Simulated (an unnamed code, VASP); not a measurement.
## MgO in VASP and in the unnamed code

```
Mg O
1.0
     1.57413   -1.78107    0.00000
     1.57413    1.78107    0.00000
     0.00000    0.00000    4.32391
Mg O
1 1
Direct
  0.50000 0.50000 0.00000
  0.00000 0.00000 0.00000
```

Alike in both runs: task relaxation of cell and atoms; functional PBE; k mesh 8 × 8 × 4; occupations gaussian, width 0.1 eV; no spin polarisation.

```csv
,VASP,unnamed code
version,VASP 6.6.1,unnamed code
potentials or method,"VASP PAW PBE potentials, release 64 (Mg, O), cutoff 600 eV","scalar-relativistic, plane waves, PAW"
valence electrons in the cell,8,16
```

The unnamed code gave:

- gap on the k mesh at the Fermi level, each at its own relaxed structure (eV): 2.10
- relaxed volume (Å³/atom): 17.89
- relaxed cell length with the largest relative difference (Å): 4.473

Task: Estimate VASP's values.

Result: gap on the k mesh at the Fermi level, each at its own relaxed structure (eV): 2.06; relaxed volume (Å³/atom): 17.18; relaxed cell length with the largest relative difference (Å): 4.331.

VASP's potentials hold 8 valence electrons a cell and the unnamed code's 16, so a difference there can come from the potentials and not from the codes.

Noted on VASP's run: the volume moved by over 15 %.

Cost of the runs:

- unnamed code: 22 s of wall time on 1 thread of an Arm Neoverse V1, started by `dft run input.yaml --threads 1 --pin off --max-ram 2048MiB --backend cpu --events-out ev --progress --plain --runs-dir out`.

Each time is that of a single run on a shared host, so it is rough. The unnamed code's time covers its whole relaxation, of 15 steps. The unnamed code was a development build. These times show the scale of the cost.
